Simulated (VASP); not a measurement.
Input of a VASP 6.6.1 run:

INCAR

```
SYSTEM = Ge
PREC     = Accurate       ! precision mode
ENCUT    = 500            ! plane-wave cutoff, eV
EDIFF    = 1E-6           ! SCF threshold, eV
ISMEAR   = 0              ! smearing method
SIGMA    = 0.1            ! smearing width, eV
LREAL    = .FALSE.        ! projectors in reciprocal space
LASPH    = .TRUE.         ! aspherical terms in the spheres
NELM     = 120            ! most SCF steps
ALGO     = Normal         ! electronic algorithm
ISIF     = 2              ! what is computed and relaxed
LWAVE    = .FALSE.        ! write WAVECAR
LCHARG   = .TRUE.         ! write CHGCAR
GGA      = PE             ! functional
LELF     = .TRUE.         ! ELF
LVHAR    = .TRUE.       
NBANDS   = 21             ! bands
GGA_COMPAT= .FALSE.
```

File KPOINTS:

```
Automatic mesh
0
G
  12 12 12
  0 0 0
```

File POSCAR:

```
Ge
1.0
    0.0000000000      2.8808467844      2.8808467844
    2.8808467844      0.0000000000      2.8808467844
    2.8808467844      2.8808467844      0.0000000000
Ge
2
Direct
    0.0000000000      0.0000000000      0.0000000000
    0.2500000000      0.2500000000      0.2500000000
```

Potentials or basis: VASP PAW PBE potentials, release 64 (Ge_d).

Command:

```bash
$ cat potpaw_PBE.64/Ge_d/POTCAR > POTCAR
$ mpirun -np 1 vasp_std > vasp.out
```

Q: Predict the pressure.

A: -0.1 GPa.

Q: Estimate the band gap on the k mesh.

A: Zero (filled and empty bands touch).

Caveat: semilocal functionals underestimate gaps, and a narrow one can read as zero.

The PBE single point behind this (2 atoms in its input) took 58 s on one MPI rank of Intel Xeon 8481C. The host was shared, so the time is rough.
